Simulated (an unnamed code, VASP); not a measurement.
This is a calculation of Co for the unnamed code.

File input.yaml:

```yaml
crystal:
  lattice:
    - [2.4719999032, 0.0, 0.0]
    - [-1.2359999516, 2.1408147143, 0.0]
    - [0.0, 0.0, 4.02114408]
  atoms:
    - { symbol: Co, position: [0.6666666667, 0.3333333333, 0.75], spin: 2.0 }
    - { symbol: Co, position: [0.3333333333, 0.6666666667, 0.25], spin: 2.0 }
hamiltonian:
  xc: rpbe
  pseudopotentials: { kind: paw }
  dispersion: d3bj
magnetization:
  spin_polarized: true
kpoints:
  mp_grid: { grid: [12, 12, 7] }
scf:
  occupations: { method: fermi_dirac, width: 0.05 }
output:
  forces: true
  stress: true
relax:
  f_tol: 0.01
  max_steps: 40
  cell: { stress_tol: 0.05 }
```

Potentials or basis: unnamed-code PAW.

The run is started by

```bash
$ dft run input.yaml --threads 2 --pin off --max-ram 5632MiB --backend cpu --events-out ev --progress --plain --runs-dir out
```

**Question.** Translate it to VASP 6.6.1. Potentials there: VASP PAW PBE potentials, release 64 (Co).

**Answer.** As run (the cutoff follows the program's own potentials):

Contents of INCAR:

```
SYSTEM = Co
ALGO = Normal
EDIFF = 1E-6
EDIFFG = -0.01
ENCUT = 600
GGA = RP
IBRION = 2
ISIF = 3
ISMEAR = -1
ISPIN = 2
IVDW = 12
LASPH = .True.
LCHARG = .False.
LMAXMIX = 4
LORBIT = 11
LREAL = .False.
LWAVE = .False.
MAGMOM = 2 2
NELM = 150
NSW = 60
PREC = Accurate
SIGMA = 0.05
```

File KPOINTS:

```
k-points
0
Gamma
  12 12 7
  0 0 0
```

POSCAR

```
Co
1.0
    2.4719999032      0.0000000000      0.0000000000
   -1.2359999516      2.1408147143      0.0000000000
    0.0000000000      0.0000000000      4.0211440800
Co
2
Direct
    0.6666666667      0.3333333333      0.7500000000
    0.3333333333      0.6666666667      0.2500000000
```

Potentials or basis: VASP PAW PBE potentials, release 64 (Co).

Command:

```bash
$ cat potpaw_PBE.64/Co/POTCAR > POTCAR
$ mpirun -np 1 vasp_std > vasp.out
```

Both were run:

|  | VASP | unnamed code | unnamed code less VASP |
| --- | --- | --- | --- |
| net moment per atom (μB) | 1.50 | 1.51 | +0.007 |
| size of the moment on the site where the two differ most (μB) | 1.50 | 1.58 | +0.078 |
| relaxed volume (Å³/atom) | 9.67 | 9.72 | +0.050 |
| relaxed length of the cell vector where the two differ most in proportion (Å) | 3.878 | 3.885 | +0.0068 |

VASP's potentials were made for PBE, not for RPBE. Site moments also hang on the region over which each program counts them. VASP's potentials hold 18 valence electrons a cell and the unnamed code's 34, so a difference there can come from the potentials and not from the codes.

Noted on the unnamed code's run: the plane-wave basis is chosen anew once the cell has moved, so the energies of steps on either side of that aren't comparable.

Time and hardware:

|  | unnamed code | VASP |
| --- | --- | --- |
| wall time | 27 s | not given |
| run on | 2 threads | 1 core |
| processor | Intel Xeon at 2.7 GHz | Intel Xeon Platinum 8259CL (Skylake/Cascade Lake) |
| launch command | `dft run input.yaml --threads 2 --pin off --max-ram 5632MiB --backend cpu --events-out ev --progress --plain --runs-dir out` | `mpirun -np 1 vasp_std > vasp.out` |

Each run was timed once on a shared host, so it is rough. The unnamed code's time covers its whole relaxation, of 8 steps. The unnamed code was a development build. These times show the scale of the cost.
